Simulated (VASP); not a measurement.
A run of VASP 6.6.1 is set up as follows.

File INCAR:

```
  PREC = Accurate
  ENCUT = 600
  EDIFF = 1E-6
  ISMEAR = -5
  SIGMA = 0.05
  LREAL = F
  LASPH = T
  NELM = 120
  ALGO = Normal
  ISIF = 2
  LWAVE = F
  LCHARG = T
  GGA = PE
  LELF = T
  LVHAR = T
  NBANDS = 60
  GGA_COMPAT = F
```

The input KPOINTS:

```
Automatic mesh
0
Gamma
  6 6 6
```

The input POSCAR:

```
ZrO2
1.0
    5.1135478223      0.0000000000      0.0000000000
    0.0000000000      4.8960481720      0.0000000000
    0.0000000000      0.0000000000      5.5601012130
Zr O
4 8
Direct
    0.9695242110      0.7343373750      0.7499957193
    0.0304757890      0.2656626250      0.2499957193
    0.4695242110      0.2656626250      0.7499957193
    0.5304757890      0.7343373750      0.2499957193
    0.6356908384      0.9352386864      0.8956550838
    0.3643091616      0.0647613136      0.3956550838
    0.1356908384      0.0647613136      0.8956550838
    0.8643091616      0.9352386864      0.3956550838
    0.7744214144      0.4656128664      0.9983491968
    0.2255785856      0.5343871336      0.4983491968
    0.2744214144      0.5343871336      0.9983491968
    0.7255785856      0.4656128664      0.4983491968
```

Potentials or basis: VASP PAW PBE potentials, release 64 (Zr_sv, O).

Launch:

```bash
$ cat potpaw_PBE.64/Zr_sv/POTCAR potpaw_PBE.64/O/POTCAR > POTCAR
$ mpirun -np 1 vasp_std > vasp.out
```

Q: Predict the pressure.

A: 1.7 GPa.

Q: Predict the largest force.

A: 0.549 eV/Å.

Q: What does it give for the band gap on the k mesh?

A: 3.39 eV, indirect (least direct gap 3.47 eV).

Stress tensor (GPa, compression positive):
```
 13.16   0.00   0.00
  0.00  11.95   0.00
  0.00   0.00 -20.16
```

A k mesh can miss the band edges.

The PBE single point behind this (12 atoms in its input) took 22 min of wall time on one MPI rank of Intel Xeon 8259CL. The host was shared with other jobs, which can slow a run.
